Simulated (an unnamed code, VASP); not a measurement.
**Ga3O4: VASP beside the unnamed code**

```xyz
7
Lattice="1.6012 0.9245 10.1806 -1.6012 0.9245 10.1806 0.0000 -1.8489 10.1806" Properties=species:S:1:pos:R:3 pbc="T T T"
Ga    0.0000    0.0000    7.1952
Ga    0.0000    0.0000   23.3466
Ga    0.0000    0.0000    0.0000
O     0.0000    0.0000   27.0525
O     0.0000    0.0000    9.1742
O     0.0000    0.0000    3.4893
O     0.0000    0.0000   21.3675
```

Alike in both runs: functional PBE; k mesh 6 × 6 × 6; occupations gaussian, width 0.2 eV; no spin polarisation.

The unnamed code relaxed the structure, and its values are those at the end. VASP's run is a single point on that final structure, the one shown.

|  | VASP | unnamed code |
| --- | --- | --- |
| version | VASP 6.6.1 | unnamed code |
| potentials or method | VASP PAW PBE potentials, release 64 (Ga_d, O), cutoff 520 eV | scalar-relativistic, plane waves, PAW |
| valence electrons in the cell | 63 | 63 |

|  | VASP | unnamed code | unnamed code less VASP |
| --- | --- | --- | --- |
| gap on the k mesh at the Fermi level (eV) | none | none | - |
| pressure (GPa) | 0.6 | 0.0 | -0.59 |
| rms of the force components (eV/Å) | 0.019 | 0.017 | -0.0025 |

A gap of «none» marks a metal or a gap that the smearing closes.

The k mesh is coarse, so the values compare programs but aren't converged.

Cost of the runs:

- unnamed code: 40 s of wall time on 1 thread of an Intel Xeon 6975P-C (Granite Rapids), started by `dft run input.yaml --threads 1 --pin off --max-ram 2560MiB --backend cpu --events-out ev --progress --plain --runs-dir out`.

Each time is that of a single run on a shared host, so it is rough. The unnamed code's time covers its whole relaxation, of 13 steps. The unnamed code was a development build.
